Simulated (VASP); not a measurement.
# Lu (Pm-3m) in VASP: notebook, part 2 of 2

VASP 6.6.1.

## (4) Relaxation of cell and atoms, r2SCAN

Input file POSCAR:

```
Lu
1.0
    3.1900000000      0.0000000000      0.0000000000
    0.0000000000      3.1900000000      0.0000000000
    0.0000000000      0.0000000000      3.1900000000
Lu
1
Direct
    0.0000000000      0.0000000000      0.0000000000
```

Input file INCAR.step1:

```
  ALGO = Normal
  EDIFF = 1E-4
  ENCUT = 600
  GGA = PE
  ISMEAR = -1
  LASPH = True
  LCHARG = False
  LREAL = False
  LWAVE = True
  NELM = 80
  PREC = Accurate
  SIGMA = 0.1
```

Input file INCAR.step2:

```
  ALGO = Normal
  EDIFF = 1E-7
  EDIFFG = -0.01
  ENCUT = 600
  IBRION = 2
  ISIF = 3
  ISMEAR = -1
  ISTART = 1
  LASPH = True
  LCHARG = False
  LMIXTAU = True
  LREAL = False
  LWAVE = False
  METAGGA = R2SCAN
  NELM = 80
  NSW = 80
  PREC = Accurate
  SIGMA = 0.1
```

Input file KPOINTS:

```
k-points
0
Gamma
  7 7 7
```

Potentials or basis: VASP PAW PBE potentials, release 64 (Lu).

On the command line:

```bash
$ cat potpaw_PBE.64/Lu/POTCAR > POTCAR
$ cp INCAR.step1 INCAR
$ mpirun -np 1 vasp_std > vasp.out
$ cp INCAR.step2 INCAR
$ mpirun -np 1 vasp_std > vasp.out
```

OUTCAR:

```text
EDIFF = 1E-7
   EDIFFG = -0.01
   ENCUT = 600
   IBRION = 2
   ISIF = 3
   ISMEAR = -1
   ISTART = 1
   LASPH = True
   LREAL = False
   METAGGA = R2SCAN
   NELM = 80
   NSW = 80
   PREC = Accurate

 ion  position               nearest neighbor table
   1  0.000  0.000  0.000-

  LATTYP: Found a simple cubic cell.
 ALAT       =     3.1900000000

  Lattice vectors:

 A1 = (   3.1900000000,   0.0000000000,   0.0000000000)
 A2 = (   0.0000000000,   3.1900000000,   0.0000000000)
 A3 = (   0.0000000000,   0.0000000000,   3.1900000000)

Analysis of symmetry for initial positions (statically):
=====================================================================
 Subroutine PRICEL returns:
 Original cell was already a primitive cell.

 Routine SETGRP: Setting up the symmetry group for a
 simple cubic supercell.

 Subroutine GETGRP returns: Found 48 space group operations
 (whereof 48 operations were pure point group operations)
 out of a pool of 48 trial point group operations.

The static configuration has the point symmetry O_h .

Analysis of symmetry for dynamics (positions and initial velocities):
=====================================================================
 Subroutine PRICEL returns:
 Original cell was already a primitive cell.

 Routine SETGRP: Setting up the symmetry group for a
 simple cubic supercell.

 Subroutine GETGRP returns: Found 48 space group operations
 (whereof 48 operations were pure point group operations)
 out of a pool of 48 trial point group operations.

The dynamic configuration has the point symmetry O_h .

 Subroutine INISYM returns: Found 48 space group operations
 (whereof 48 operations are pure point group operations),
 and found     1 'primitive' translations

----------------------------------------------------------------------------------------

                                     Primitive cell

  volume of cell :      32.4618

  direct lattice vectors                    reciprocal lattice vectors
     3.190000000  0.000000000  0.000000000     0.313479624  0.000000000  0.000000000
     0.000000000  3.190000000  0.000000000     0.000000000  0.313479624  0.000000000
     0.000000000  0.000000000  3.190000000     0.000000000  0.000000000  0.313479624

  length of vectors
     3.190000000  3.190000000  3.190000000     0.313479624  0.313479624  0.313479624

  position of ions in fractional coordinates (direct lattice)
     0.000000000  0.000000000  0.000000000

  ion indices of the primitive-cell ions
   primitive index   ion index
                 1           1

----------------------------------------------------------------------------------------

 KPOINTS: k-points

Automatic generation of k-mesh.
 Grid dimensions read from file:
 generate k-points for:    7    7    7

 Generating k-lattice:

[... 82 lines left out ...]
   LHFCALC =     F    Hartree Fock is set to
   AEXX    =    0.0000 exact exchange contribution
   IVDW    =     0    specifies the selected vdW correction
   LEPSILON=     F    determine dielectric tensor
   LRPA    =     F    only Hartree local field effects (RPA)
 conjugate gradient relaxation of ions
 non-spin polarized calculation
  energy-cutoff  :      600.00
  volume of cell :       32.46
 maximum number of plane-waves:      1092
 NGX is ok and might be reduce to    28

--------------------------------------- Ionic step        1  -------------------------------------------

 number of electron      25.0000003 magnetization

 Free energy of the ion-electron system (eV)
  ---------------------------------------------------
  ext. energy  EPLUGINS =         0.00000000
  ---------------------------------------------------
  free energy    TOTEN  =       -37.16630651 eV

  energy without entropy =      -37.12182149  energy(sigma->0) =      -37.14406400

------------------------ aborting loop because EDIFF is reached ----------------------------------------

  FORCE on cell =-STRESS in cart. coord.  units (eV):
  Direction    XX          YY          ZZ          XY          YZ          ZX
  --------------------------------------------------------------------------------------
  -------------------------------------------------------------------------------------
  Total        0.0132014      0.0132014      0.0132014     -0.0000000     -0.0000000      0.0000000
  in kB        0.6515638      0.6515638      0.6515638     -0.0000000     -0.0000000      0.0000000
  external PRESSURE =       0.6515638 kB  Pullay stress =       0.0000000 kB

 VOLUME and BASIS-vectors are now :
 -----------------------------------------------------------------------------
  energy-cutoff  :      600.00
  volume of cell :       32.46
      direct lattice vectors                 reciprocal lattice vectors
     3.190000000  0.000000000  0.000000000     0.313479624  0.000000000  0.000000000
     0.000000000  3.190000000  0.000000000     0.000000000  0.313479624  0.000000000
     0.000000000  0.000000000  3.190000000     0.000000000  0.000000000  0.313479624

 POSITION                                       TOTAL-FORCE (eV/Angst)
 -----------------------------------------------------------------------------------
      0.00000      0.00000      0.00000         0.000000      0.000000      0.000000
 -----------------------------------------------------------------------------------
    total drift:                               -0.000000      0.000000     -0.000000

  FREE ENERGIE OF THE ION-ELECTRON SYSTEM (eV)
  ---------------------------------------------------
  free  energy   TOTEN  =       -37.1663065073 eV

  energy  without entropy=      -37.1218214868  energy(sigma->0) =      -37.14406400

--------------------------------------- Ionic step        2  -------------------------------------------

 number of electron      25.0000004 magnetization

 Free energy of the ion-electron system (eV)
  ---------------------------------------------------
  ext. energy  EPLUGINS =         0.00000000
  ---------------------------------------------------
  free energy    TOTEN  =       -37.16635536 eV

  energy without entropy =      -37.12193193  energy(sigma->0) =      -37.14414364

 E-fermi :   1.7739     XC(G=0): -11.0042

 val. band max:        1.7385222885   @ k =   0.1429   0.0000   0.0000
 cond. band min:       1.7908773966   @ k =   0.1429   0.1429   0.0000
 fundamental gap:      0.0523551081
 Fermi energy:         1.7738679199

 k-point     1 :       0.0000    0.0000    0.0000
  band No.  band energies     occupation
      1     -56.7563      2.00000
      2     -26.5009      2.00000
      3     -26.5009      2.00000
      4     -26.5009      2.00000
      5      -4.2200      2.00000
      6      -3.9592      2.00000
[... 357 lines left out ...]
      3     -26.8906      2.00000
      4     -26.8906      2.00000
      5      -3.9686      2.00000
      6      -3.9663      2.00000
[... 8 lines left out ...]
     15       8.0124      0.00000
     16       8.0124      0.00000

------------------------ aborting loop because EDIFF is reached ----------------------------------------

  FORCE on cell =-STRESS in cart. coord.  units (eV):
  Direction    XX          YY          ZZ          XY          YZ          ZX
  --------------------------------------------------------------------------------------
  -------------------------------------------------------------------------------------
  Total        0.0024545      0.0024545      0.0024545      0.0000000      0.0000000      0.0000000
  in kB        0.1209113      0.1209113      0.1209113      0.0000000      0.0000000      0.0000000
  external PRESSURE =       0.1209113 kB  Pullay stress =       0.0000000 kB

 VOLUME and BASIS-vectors are now :
 -----------------------------------------------------------------------------
  energy-cutoff  :      600.00
  volume of cell :       32.52
      direct lattice vectors                 reciprocal lattice vectors
     3.192031610 -0.000000000  0.000000000     0.313280106  0.000000000  0.000000000
    -0.000000000  3.192031610  0.000000000     0.000000000  0.313280106  0.000000000
    -0.000000000 -0.000000000  3.192031610    -0.000000000 -0.000000000  0.313280106

 POSITION                                       TOTAL-FORCE (eV/Angst)
 -----------------------------------------------------------------------------------
      0.00000      0.00000      0.00000         0.000000      0.000000      0.000000
 -----------------------------------------------------------------------------------
    total drift:                               -0.000000     -0.000000     -0.000000

  FREE ENERGIE OF THE ION-ELECTRON SYSTEM (eV)
  ---------------------------------------------------
  free  energy   TOTEN  =       -37.1663553559 eV

  energy  without entropy=      -37.1219319328  energy(sigma->0) =      -37.14414364

 reached required accuracy - stopping structural energy minimisation
```

Run time: 2.4 min. Hardware: 1 thread of Intel Xeon 8481C, shared host; peak memory 0.18 GiB.

Results:

```
Free energy                           : -37.1664 eV
Relaxed volume                        : 32.52 Å³/atom
Relaxed cell                          : a = 3.192 Å, b = 3.192 Å, c = 3.192 Å, α = 90.00°, β = 90.00°, γ = 90.00°
Space group after relaxing (to 0.1 Å) : Pm-3m (No. 221)
Energy gained by relaxing             : 0.0 meV/atom
Ionic steps                           : 2
Pressure after relaxing               : 0.0 GPa
Band gap on the k mesh                : zero (an odd number of electrons rules out a gap without spin polarisation)
```

Final structure:
```cif
data_structure
_symmetry_space_group_name_H-M 'P 1'
_symmetry_Int_Tables_number 1
_cell_length_a 3.1920
_cell_length_b 3.1920
_cell_length_c 3.1920
_cell_angle_alpha 90.000
_cell_angle_beta 90.000
_cell_angle_gamma 90.000
_cell_volume 32.52
loop_
_atom_site_label
_atom_site_type_symbol
_atom_site_fract_x
_atom_site_fract_y
_atom_site_fract_z
_atom_site_occupancy
Lu1 Lu 0.00000 0.00000 0.00000 1
```

Levels at points of the mesh, in eV from the Fermi level:
| k point | band 8 | band 9 | band 10 | band 11 | band 12 | band 13 | band 14 | band 15 | band 16 |
| --- | --- | --- | --- | --- | --- | --- | --- | --- | --- |
| (0.00, 0.00, 0.00) | -5.73 | -5.71 | -5.71 | -5.71 | -5.67 | -0.32 | -0.32 | 6.35 | 6.35 |

Caveat: the PAW data sets were made with another functional, which shifts forces and pressure a little; spin-orbit coupling is left out, which moves the levels of the heavy elements.

## (5) Single point, r2SCAN

This run uses another cell than the first one, of 32.31 Å³/atom.

Input file POSCAR:

```
Lu
1.0
    3.1848938663      0.0000000000      0.0000000000
    0.0000000000      3.1848938663      0.0000000000
    0.0000000000      0.0000000000      3.1848938663
Lu
1
Direct
    0.0000000000      0.0000000000      0.0000000000
```

Input file INCAR.step1:

```
SYSTEM = Lu
PREC = Accurate
ENCUT = 520
ISMEAR = -1
SIGMA = 0.1
LREAL = .FALSE.
LASPH = .TRUE.
NELM = 80
NBANDS = 18
GGA = PE
ALGO = Normal
EDIFF = 1E-4
LWAVE = .TRUE.
LCHARG = .FALSE.
```

Input file INCAR.step2:

```
SYSTEM = Lu
PREC = Accurate
ENCUT = 520
EDIFF = 1E-6
ISMEAR = -1
SIGMA = 0.1
LREAL = .FALSE.
LASPH = .TRUE.
NELM = 80
ALGO = Normal
ISIF = 2
LWAVE = .FALSE.
LCHARG = .FALSE.
METAGGA = R2SCAN
LMIXTAU = .TRUE.
NBANDS = 18
ISTART = 1
```

Input file KPOINTS:

```
Automatic mesh
0
G
  7 7 7
  0 0 0
```

On the command line:

```bash
$ cat potpaw_PBE.64/Lu/POTCAR > POTCAR
$ cp INCAR.step1 INCAR
$ mpirun -np 1 vasp_std > vasp.out
$ cp INCAR.step2 INCAR
$ mpirun -np 1 vasp_std > vasp.out
```

It took 38 s on 1 thread of Intel Xeon 8481C, shared host; peak memory 0.15 GiB.

It converged, with:

```yaml
Free_energy: -37.1649 eV
Pressure: 0.0 GPa
Band_gap_on_the_k_mesh: zero (an odd number of electrons rules out a gap without spin polarisation)
```

Levels at points of the mesh, in eV from the Fermi level:
```tsv
k point	band 8	band 9	band 10	band 11	band 12	band 13	band 14	band 15	band 16	band 17
(0.00, 0.00, 0.00)	-5.72	-5.70	-5.70	-5.70	-5.66	-0.32	-0.32	6.39	6.39	6.39
```

Caveat: the PAW data sets were made with another functional, which shifts forces and pressure a little; spin-orbit coupling is left out, which moves the levels of the heavy elements.

## (6) Overview

```tsv
task	cell	cutoff (eV)	gap on the mesh (eV)	pressure (GPa)
relaxation of cell and atoms	relaxed to 20 GPa from a = 3.190 Å, 1 atom	600	none	20.0
single point	a = 2.648 Å, 1 atom	520	none	41.7
relaxation of cell and atoms	relaxed from a = 3.190 Å, 1 atom	600	none	0.0
single point	a = 3.185 Å, 1 atom	520	none	0.0
```

Alike in all rows: level r2SCAN; potentials or basis VASP PAW PBE potentials, release 64 (Lu); no spin polarisation; k mesh 7 × 7 × 7; smearing fermi-dirac 0.1 eV.

Caveats: the PAW data sets were made with another functional, which shifts forces and pressure a little; spin-orbit coupling is left out, which moves the levels of the heavy elements; the cell is relaxed towards a set pressure, so the run minimises the enthalpy, not the energy (at least some runs); the volume moved by over 15 % at a fixed basis, so the end points are rough (at least some runs); the cell stands under pressure (at least some runs).

Absolute energies hang on the potentials; compare differences alone.

The gap in the log of VASP goes by the Fermi energy; the results here count the filled bands.